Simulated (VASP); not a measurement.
# SnTe (Fm-3m) in VASP: notebook

The runs below take SnTe through single point, relaxation of cell and atoms, with PBE.

Program: VASP 6.6.1. These are calculated values, not measurements. Logs are shortened: lines on timing, memory, paths and dates and some standing lists are left out, and cuts for length are marked.

### Step 1. The cell of the first run

The structure is cubic, space group Fm-3m (No. 225). Conventional cell: a = 6.410 Å, b = 6.410 Å, c = 6.410 Å, α = 90.00°, β = 90.00°, γ = 90.00°. Within 4.2 Å of Sn (site symmetry m-3m) lie 6 Te at 3.20 Å. Te (site symmetry m-3m) has 6 Sn at 3.20 Å within 4.2 Å.

### Step 2. Single point, PBE

Input file INCAR:

```
SYSTEM = SnTe
  PREC = Accurate
  ENCUT = 500
  EDIFF = 1E-6
  ISMEAR = 0
  SIGMA = 0.1
  LREAL = .FALSE.
  LASPH = .TRUE.
  NELM = 120
  ALGO = Normal
  ISIF = 2
  LWAVE = .FALSE.
  LCHARG = .FALSE.
  GGA = PE
  NBANDS = 17
  GGA_COMPAT = .FALSE.
```

Input file KPOINTS:

```
Automatic mesh
0
G
  12 12 12
  0 0 0
```

Input file POSCAR:

```
SnTe
1.0
    0.0000000000      3.2049117316      3.2049117316
    3.2049117316      0.0000000000      3.2049117316
    3.2049117316      3.2049117316      0.0000000000
Sn Te
1 1
Direct
    0.0000000000      0.0000000000      0.0000000000
    0.5000000000      0.5000000000      0.5000000000
```

Potentials or basis: VASP PAW PBE potentials, release 64 (Sn_d, Te).

Command:

```bash
$ cat potpaw_PBE.64/Sn_d/POTCAR potpaw_PBE.64/Te/POTCAR > POTCAR
$ mpirun -np 1 vasp_std > vasp.out
```

OUTCAR:

```text
SYSTEM = SnTe
   PREC = Accurate
   ENCUT = 500
   EDIFF = 1E-6
   ISMEAR = 0
   LREAL = .FALSE.
   LASPH = .TRUE.
   NELM = 120
   ISIF = 2
   GGA = PE

 ion  position               nearest neighbor table
   1  0.000  0.000  0.000-   2 3.20   2 3.20   2 3.20   2 3.20   2 3.20   2 3.20
   2  0.500  0.500  0.500-   1 3.20   1 3.20   1 3.20   1 3.20   1 3.20   1 3.20

  LATTYP: Found a face centered cubic cell.
 ALAT       =     6.4098234632

  Lattice vectors:

 A1 = (   0.0000000000,   3.2049117316,   3.2049117316)
 A2 = (   3.2049117316,   0.0000000000,   3.2049117316)
 A3 = (   3.2049117316,   3.2049117316,   0.0000000000)

Analysis of symmetry for initial positions (statically):
=====================================================================
 Subroutine PRICEL returns:
 Original cell was already a primitive cell.

 Routine SETGRP: Setting up the symmetry group for a
 face centered cubic supercell.

 Subroutine GETGRP returns: Found 48 space group operations
 (whereof 48 operations were pure point group operations)
 out of a pool of 48 trial point group operations.

The static configuration has the point symmetry O_h .

Analysis of symmetry for dynamics (positions and initial velocities):
=====================================================================
 Subroutine PRICEL returns:
 Original cell was already a primitive cell.

 Routine SETGRP: Setting up the symmetry group for a
 face centered cubic supercell.

 Subroutine GETGRP returns: Found 48 space group operations
 (whereof 48 operations were pure point group operations)
 out of a pool of 48 trial point group operations.

The dynamic configuration has the point symmetry O_h .

 Subroutine INISYM returns: Found 48 space group operations
 (whereof 48 operations are pure point group operations),
 and found     1 'primitive' translations

----------------------------------------------------------------------------------------

                                     Primitive cell

  volume of cell :      65.8382

  direct lattice vectors                    reciprocal lattice vectors
     0.000000000  3.204911732  3.204911732    -0.156010537  0.156010537  0.156010537
     3.204911732  0.000000000  3.204911732     0.156010537 -0.156010537  0.156010537
     3.204911732  3.204911732  0.000000000     0.156010537  0.156010537 -0.156010537

  length of vectors
     4.532429637  4.532429637  4.532429637     0.270218176  0.270218176  0.270218176

  position of ions in fractional coordinates (direct lattice)
     0.000000000  0.000000000  0.000000000
     0.500000000  0.500000000  0.500000000

  ion indices of the primitive-cell ions
   primitive index   ion index
                 1           1
                 2           2

----------------------------------------------------------------------------------------

 KPOINTS: Automatic mesh

Automatic generation of k-mesh.
 Grid dimensions read from file:
 generate k-points for:   12   12   12

 Generating k-lattice:

  Cartesian coordinates                     Fractional coordinates (reciprocal lattice)
    -0.013000878  0.013000878  0.013000878     0.083333333  0.000000000  0.000000000
     0.013000878 -0.013000878  0.013000878     0.000000000  0.083333333  0.000000000
     0.013000878  0.013000878 -0.013000878     0.000000000  0.000000000  0.083333333

  Length of vectors
     0.022518181  0.022518181  0.022518181

  Shift w.r.t. Gamma in fractional coordinates (k-lattice)
     0.000000000  0.000000000  0.000000000

 Subroutine IBZKPT returns following result:
 ===========================================

 Found     72 irreducible k-points:

 Following reciprocal coordinates:
            Coordinates               Weight
  0.000000  0.000000  0.000000      1.000000
  0.083333  0.000000  0.000000      8.000000
  0.166667  0.000000  0.000000      8.000000
  0.250000  0.000000  0.000000      8.000000
  0.333333  0.000000  0.000000      8.000000
  0.416667  0.000000  0.000000      8.000000
[... 16 lines left out ...]
  0.500000  0.166667  0.000000     24.000000
 -0.416667  0.166667  0.000000     24.000000
 [... further k-points ...]
   k-points           NKPTS =     72   k-points in BZ     NKDIM =     72   number of bands    NBANDS=     17
   number of dos      NEDOS =    301   number of ions     NIONS =      2
   total plane-waves  NPLWV =  46656
   dimension x,y,z NGX =    36 NGY =   36 NGZ =   36
   dimension x,y,z NGXF=    72 NGYF=   72 NGZF=   72
   ions per type =               1   1
   NGX,Y,Z   is equivalent  to a cutoff of  13.20, 13.20, 13.20 a.u.
   NGXF,Y,Z  is equivalent  to a cutoff of  26.41, 26.41, 26.41 a.u.
 SYSTEM =  SnTe
   PREC   = accura    normal or accurate (medium, high low for compatibility)
   ISTART =      0    job   : 0-new  1-cont  2-samecut
   ICHARG =      2    charge: 1-file 2-atom 10-const
   ISPIN  =      1    spin polarized calculation?
   LNONCOLLINEAR =      F non collinear calculations
   LSORBIT =      F    spin-orbit coupling
   LASPH  =      T    aspherical Exc in radial PAW
   ENCUT  =  500.0 eV  36.75 Ry    6.06 a.u.   8.26  8.26  8.26*2*pi/ulx,y,z
   NELM   =    120;   NELMIN=  2; NELMDL= -5     # of ELM steps
   EDIFF  = 0.1E-05   stopping-criterion for ELM
   LREAL  =      F    real-space projection
   EDIFFG = 0.1E-04   stopping-criterion for IOM
   NSW    =      0    number of steps for IOM
   IBRION =     -1    ionic relax: 0-MD 1-quasi-New 2-CG
   NFREE  =      0    steps in history (QN), initial steepest desc. (CG)
   ISIF   =      2    stress and relaxation
   ISYM   =      2    0-nonsym 1-usesym 2-fastsym
   POTIM  = 0.5000    time-step for ionic-motion
   TEBEG  =    0.0;   TEEND  =   0.0 temperature during run
   PSTRESS=    0.0 pullay stress
   NELECT =      20.0000    total number of electrons
   NUPDOWN=      -1.0000    fix difference up-down
   EMIN   =  10.00;   EMAX   =-10.00  energy-range for DOS
   EFERMI =   0.00;   METHOD = LEGACY
   ISMEAR =     0;   SIGMA  =   0.10  broadening in eV -4-tet -1-fermi 0-gaus
   EFERMI_NEDOS =   21; number of points for ismear=-14 and -15
   IALGO  =     38    algorithm
   IMIX   =      4    mixing-type and parameters
     AMIX     =   0.40;   BMIX     =  1.00
     AMIX_MAG =   1.60;   BMIX_MAG =  1.00
  volume/ion in A,a.u.               =      32.92       222.15
  Fermi-wavevector in a.u.,A,eV,Ry     =   1.100505  2.079653 16.478174  1.211112
  Thomas-Fermi vector in A             =   2.236917
   LORBIT       =      0    0 simple, 1 ext, 2 COOP (PROOUT), +10 PAW based schemes
   GGA     = PE    functional components
   LHFCALC =     F    Hartree Fock is set to
   AEXX    =    0.0000 exact exchange contribution
   IVDW    =     0    specifies the selected vdW correction
   LEPSILON=     F    determine dielectric tensor
   LRPA    =     F    only Hartree local field effects (RPA)
 non-spin polarized calculation
 Gauss-broadening in eV      SIGMA  =   0.10
  energy-cutoff  :      500.00
  volume of cell :       65.84
 maximum number of plane-waves:      1700
 NGX is ok and might be reduce to    36

 number of electron      20.0000005 magnetization

 Free energy of the ion-electron system (eV)
  ---------------------------------------------------
  ext. energy  EPLUGINS =         0.00000000
  ---------------------------------------------------
  free energy    TOTEN  =        -7.56555105 eV

  energy without entropy =       -7.56530664  energy(sigma->0) =       -7.56542885

 E-fermi :   6.3525     XC(G=0):  -9.2660

 val. band max:        6.3266974689   @ k =   0.5000   0.0000   0.0000
 cond. band min:       6.3782829229   @ k =   0.5000   0.0000   0.0000
 fundamental gap:      0.0515854539
 Fermi energy:         6.3524888537

 k-point     1 :       0.0000    0.0000    0.0000
  band No.  band energies     occupation
      1     -15.5531      2.00000
      2     -15.5531      2.00000
      3     -15.5501      2.00000
      4     -15.5501      2.00000
      5     -15.5501      2.00000
      6      -6.1022      2.00000
[... 9 lines left out ...]
     16      11.1759      0.00000
     17      13.1558      0.00000

 k-point     2 :       0.0833    0.0000    0.0000
  band No.  band energies     occupation
      1     -15.5533      2.00000
      2     -15.5533      2.00000
      3     -15.5500      2.00000
      4     -15.5498      2.00000
      5     -15.5498      2.00000
      6      -6.0478      2.00000
[... 9 lines left out ...]
     16      11.3157      0.00000
     17      13.5904      0.00000

 k-point     3 :       0.1667    0.0000    0.0000
  band No.  band energies     occupation
      1     -15.5540      2.00000
      2     -15.5540      2.00000
      3     -15.5497      2.00000
      4     -15.5488      2.00000
      5     -15.5488      2.00000
      6      -5.8890      2.00000
[... 9 lines left out ...]
     16      11.7103      0.00000
     17      14.6250      0.00000

 k-point     4 :       0.2500    0.0000    0.0000
  band No.  band energies     occupation
      1     -15.5550      2.00000
      2     -15.5550      2.00000
      3     -15.5494      2.00000
      4     -15.5474      2.00000
      5     -15.5474      2.00000
      6      -5.6416      2.00000
[... 9 lines left out ...]
     16      12.3371      0.00000
     17      15.9568      0.00000
[... 343 lines left out ...]
      1     -15.5591      2.00000
      2     -15.5540      2.00000
      3     -15.5495      2.00000
      4     -15.5455      2.00000
      5     -15.5442      2.00000
      6      -5.1087      2.00000
[... 9 lines left out ...]
     16      14.9568      0.00000
     17      15.7327      0.00000

 k-point    23 :       0.5000    0.1667    0.0000
  band No.  band energies     occupation
      1     -15.5591      2.00000
      2     -15.5550      2.00000
      3     -15.5485      2.00000
      4     -15.5452      2.00000
      5     -15.5438      2.00000
      6      -4.8958      2.00000
[... 9 lines left out ...]
     16      15.2203      0.00000
     17      15.6584      0.00000

 k-point    24 :      -0.4167    0.1667    0.0000
  band No.  band energies     occupation
      1     -15.5584      2.00000
      2     -15.5558      2.00000
      3     -15.5479      2.00000
      4     -15.5452      2.00000
      5     -15.5443      2.00000
      6      -4.8594      2.00000
[... 9 lines left out ...]
     16      14.0977      0.00000
     17      16.4955      0.00000

 [... further k-points ...]

------------------------ aborting loop because EDIFF is reached ----------------------------------------

  FORCE on cell =-STRESS in cart. coord.  units (eV):
  Direction    XX          YY          ZZ          XY          YZ          ZX
  --------------------------------------------------------------------------------------
  -------------------------------------------------------------------------------------
  Total       -0.0276610     -0.0276610     -0.0276610      0.0000000     -0.0000000     -0.0000000
  in kB       -0.6731332     -0.6731332     -0.6731332      0.0000000     -0.0000000     -0.0000000
  external PRESSURE =      -0.6731332 kB  Pullay stress =       0.0000000 kB

 VOLUME and BASIS-vectors are now :
 -----------------------------------------------------------------------------
  energy-cutoff  :      500.00
  volume of cell :       65.84
      direct lattice vectors                 reciprocal lattice vectors
     0.000000000  3.204911732  3.204911732    -0.156010537  0.156010537  0.156010537
     3.204911732  0.000000000  3.204911732     0.156010537 -0.156010537  0.156010537
     3.204911732  3.204911732  0.000000000     0.156010537  0.156010537 -0.156010537

 POSITION                                       TOTAL-FORCE (eV/Angst)
 -----------------------------------------------------------------------------------
      0.00000      0.00000      0.00000        -0.000000      0.000000     -0.000000
      3.20491      3.20491      3.20491         0.000000     -0.000000      0.000000
 -----------------------------------------------------------------------------------
    total drift:                               -0.000000      0.000000      0.000000

  FREE ENERGIE OF THE ION-ELECTRON SYSTEM (eV)
  ---------------------------------------------------
  free  energy   TOTEN  =        -7.5655510545 eV

  energy  without entropy=       -7.5653066419  energy(sigma->0) =       -7.56542885
```

It took 1.8 min on 1 thread of Intel Xeon 8481C, shared host; peak memory 0.25 GiB.

Results:

```
Free energy            : -7.5656 eV
Pressure               : -0.1 GPa
Band gap on the k mesh : 0.05 eV
```

Levels at points of the mesh, in eV from the valence-band top:
| k point | band 7 | band 8 | band 9 | band 10 | band 11 | band 12 | band 13 | band 14 |
| --- | --- | --- | --- | --- | --- | --- | --- | --- |
| (0.00, 0.00, 0.00) | -4.87 | -2.00 | -2.00 | -2.00 | 3.25 | 3.25 | 3.25 | 4.85 |
| (0.50, 0.00, 0.00) | -8.07 | -1.68 | -1.68 | 0.00 | 0.05 | 0.45 | 0.45 | 7.67 |
| (0.50, 0.50, 0.00) | -6.43 | -5.21 | -3.49 | -3.49 | 2.38 | 4.69 | 4.69 | 6.02 |

Caveat: semilocal functionals underestimate gaps, and a narrow one can read as zero; spin-orbit coupling is left out, which moves the levels of the heavy elements. A k mesh can miss the band edges.

### Step 3. Relaxation of cell and atoms, PBE

Input file INCAR:

```
PREC = Accurate ; ENCUT = 500
EDIFF = 1E-7 ; ISMEAR = 0
SIGMA = 0.01 ; LREAL = False
LASPH = True ; NELM = 120
ALGO = Normal ; ISIF = 3
LWAVE = False ; LCHARG = False
GGA = PE ; IBRION = 2
NSW = 100 ; EDIFFG = -0.002
GGA_COMPAT = False ; NELMIN = 4
```

Input file KPOINTS:

```
Automatic mesh
0
Gamma
  10 10 10
```

POSCAR is that of step 2.

Potentials or basis: VASP PAW PBE potentials, release 64 (Sn_d, Te).

Command:

```bash
$ cat potpaw_PBE.64/Sn_d/POTCAR potpaw_PBE.64/Te/POTCAR > POTCAR
$ mpirun -np 1 vasp_std > vasp.out
```

It took 71 s on 1 thread of Intel Xeon 8481C, shared host; peak memory 0.23 GiB.

It converged, with:

```
Free energy             : -7.5650 eV
Pressure after relaxing : 0.0 GPa
Band gap on the k mesh  : 0.05 eV
```

Final structure:
```yaml
crystal:
  lattice:
    - [0.00000, 3.20491, 3.20491]
    - [3.20491, 0.00000, 3.20491]
    - [3.20491, 3.20491, 0.00000]
  atoms:
    - { symbol: Sn, position: [0.00000, 0.00000, 0.00000] }
    - { symbol: Te, position: [0.50000, 0.50000, 0.50000] }
```

Levels at points of the mesh, in eV from the valence-band top:
```csv
k point,band 7,band 8,band 9,band 10,band 11,band 12,band 13,band 14
"(0.00, 0.00, 0.00)",-4.87,-2.00,-2.00,-2.00,3.25,3.25,3.25,4.85
"(0.50, 0.00, 0.00)",-8.07,-1.68,-1.68,0.00,0.05,0.45,0.45,7.67
"(0.50, 0.50, 0.00)",-6.43,-5.21,-3.49,-3.49,2.38,4.69,4.69,6.02
```

Caveat: the relaxation stopped at its first step, so nothing moved; semilocal functionals underestimate gaps, and a narrow one can read as zero; spin-orbit coupling is left out, which moves the levels of the heavy elements. A k mesh can miss the band edges.
